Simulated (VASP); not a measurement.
Write the native input for VASP 6.6.1 that does the following.

| Quantity | Value |
| --- | --- |
| Task | single point |
| Functional | PBE |
| Potentials or basis | VASP PAW PBE potentials, release 64 (Zr_sv, Se, Te) |
| Cutoff | 520 eV |
| k mesh | 12 × 12 × 1 |
| Occupations | fermi-dirac, width 0.02 eV |
| Spin | no spin polarisation |
| Dipole correction | yes |
| Further INCAR settings | ALGO = Normal; EDIFF = 1e-06; NBANDS = 19 |

The structure of ZrTeSe lies in POSCAR:

```
ZrTeSe
1.0
    3.9220401623      0.0000000000      0.0000000000
   -1.9610200811      3.3965864153      0.0000000000
    0.0000000000      0.0000000000     31.0863133048
Zr Se Te
1 1 1
Direct
    0.0000000000      0.0000000000      0.2937718233
    0.3333333333      0.6666666667      0.3404670548
    0.6666666667      0.3333333333      0.2343105616
```

The input as run:

INCAR

```
SYSTEM = ZrTeSe
PREC = Accurate ; ENCUT = 520
EDIFF = 1E-6 ; ISMEAR = -1
SIGMA = 0.02 ; LREAL = .False.
LASPH = .True. ; NELM = 60
ALGO = Normal ; ISIF = 2
LWAVE = .False. ; LCHARG = .False.
LDIPOL = .True. ; IDIPOL = 3
DIPOL = 0.5 0.5 0.290 ; GGA = PE
NBANDS = 19
```

KPOINTS

```
regular mesh
0
Gamma
  12 12 1
  0 0 0
```

Potentials or basis: VASP PAW PBE potentials, release 64 (Zr_sv, Se, Te).

Command:

```sh
$ cat potpaw_PBE.64/Zr_sv/POTCAR potpaw_PBE.64/Se/POTCAR potpaw_PBE.64/Te/POTCAR > POTCAR
$ mpirun -np 1 vasp_std > vasp.out
```

Results of the run:

The largest force is 0.217 eV/Å and the band gap on the k mesh is zero (band 12 reaches -2.66 eV, above the bottom of band 13 at -2.68 eV).

Caveat: spin-orbit coupling is left out, which moves the levels of the heavy elements.

Wall time 2.7 min on 1 thread of Intel(R) Xeon(R) 6975P-C (Granite Rapids), with other jobs on the host, peak memory 0.6 GiB.
